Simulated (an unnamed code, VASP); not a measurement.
**Ce in VASP and in the unnamed code**

Contents of INCAR:

```
SYSTEM = Ce
ALGO = Normal ; EDIFF = 1E-6
ENCUT = 500 ; GGA_COMPAT = .FALSE.
ISIF = 2 ; ISMEAR = -1
LASPH = .TRUE. ; LCHARG = .TRUE.
LELF = .TRUE. ; LMAXMIX = 6
LREAL = .FALSE. ; LVHAR = .TRUE.
LWAVE = .FALSE. ; NBANDS = 12
NELM = 200 ; PREC = Accurate
SIGMA = 0.1
```

Contents of KPOINTS:

```
k-points
0
G
  12 12 12
  0 0 0
```

File POSCAR:

```
Ce
1.0
    0.0000000000      2.2649297842      2.2649297842
    2.2649297842      0.0000000000      2.2649297842
    2.2649297842      2.2649297842      0.0000000000
Ce
1
Direct
    0.0000000000      0.0000000000      0.0000000000
```

Input for the unnamed code:

```yaml
crystal:
  lattice:
    - [0.0, 2.2649297842, 2.2649297842]
    - [2.2649297842, 0.0, 2.2649297842]
    - [2.2649297842, 2.2649297842, 0.0]
  atoms:
    - { symbol: Ce, position: [0.0, 0.0, 0.0] }
hamiltonian:
  xc: lda
  pseudopotentials:
    kind: paw
    paw:
      Ce: "pseudopotentials/Ce.paw"
basis:
  ecutwfc: 420
  fft_grid_basis: typed
kpoints:
  mp_grid: { grid: [12, 12, 12], shift: [0, 0, 0] }
magnetization:
  spin_polarized: false
scf:
  occupations: { method: fermi_dirac, width: 0.1 }
  lower_state_search: "off"
output:
  stress: true
```

Alike in both runs: task single point; functional LDA; k mesh 12 × 12 × 12; occupations fermi-dirac, width 0.1 eV; no spin polarisation.

```csv
,VASP,unnamed code
version,VASP 6.6.1,unnamed code
potentials or method,"VASP PAW LDA potentials, release 64 (Ce), cutoff 500 eV","plane waves (420 eV) with PAW, scalar-relativistic"
valence electrons in the cell,12,12
```

|  | VASP | unnamed code | unnamed code less VASP |
| --- | --- | --- | --- |
| pressure (GPa) | -0.9 | -0.1 | +0.77 |

LDA's correlation is that of Perdew and Zunger in VASP and of Perdew and Wang (1992) in the unnamed code.

Neither program's run includes spin-orbit coupling.

Run times:

|  | VASP | unnamed code |
| --- | --- | --- |
| wall time | not given | 0.99 s |
| run on | 1 core | 2 threads |
| processor | AMD EPYC 9R45 (Zen 5) | Arm Neoverse V1 |
| launch command | `mpirun -np 1 vasp_std > vasp.out` | `dft run input.yaml --threads 2 --pin off --max-ram 5120MiB --backend cpu --events-out ev --progress --plain --runs-dir out` |

Each time is that of a single run on a host shared with other jobs, which can slow it. A time includes anything else that the run computed. The unnamed code was a development build. These times show the scale of the cost.
